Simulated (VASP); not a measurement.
Set up this calculation in VASP 6.6.1, as the native input.

- Task: single point
- Functional: PBEsol
- Potentials or basis: VASP PAW PBE potentials, release 64 (Cu)
- Cutoff: 520 eV
- k mesh: 26 × 26 × 24
- Occupations: gaussian, width 0.15 eV
- Spin: no spin polarisation
- Dipole correction: no
- Further INCAR settings: ALGO = Fast; EDIFF = 1e-06; NBANDS = 18

The structure of Cu lies in POSCAR:

```
Cu
1.0
    1.2147975457     -3.9598457492      0.0000000000
    1.2147975457      3.9598457492      0.0000000000
    0.0000000000      0.0000000000      2.2826271776
Cu
2
Direct
    0.1338530444      0.8661469556      0.2500000000
    0.8661469556      0.1338530444      0.7500000000
```

This cell differs from its parent crystal: strain -0.0750 x Voigt [0, 0, 1, 0, 0, 0].

The input as run:

INCAR

```
SYSTEM = Cu
ALGO = Fast
EDIFF = 1E-6
ENCUT = 520
GGA = PS
ISIF = 2
ISMEAR = 0
LASPH = .TRUE.
LCHARG = .FALSE.
LREAL = .FALSE.
LWAVE = .FALSE.
NBANDS = 18
NELM = 80
PREC = Accurate
SIGMA = 0.15
```

KPOINTS

```
k-points
0
G
  26 26 24
  0 0 0
```

Potentials or basis: VASP PAW PBE potentials, release 64 (Cu).

Run with:

```sh
$ cat potpaw_PBE.64/Cu/POTCAR > POTCAR
$ mpirun -np 1 vasp_std > vasp.out
```

It gave:

| Quantity | Value |
| --- | --- |
| Pressure | 17.1 GPa |
| Largest force | 0.083 eV/Å |
| Band gap on the k mesh | zero (bands 11 and 12 overlap by 6.02 eV) |

Caveat: the cell differs from its parent crystal (strain -0.0750 x Voigt [0, 0, 1, 0, 0, 0]); the stress differs along the axes, from 4 to 35 GPa; the PAW data sets were made with another functional, which shifts forces and pressure a little.

It took 10 min on 1 thread of Intel Xeon 8481C, with other jobs on the host, peak memory 0.82 GiB.
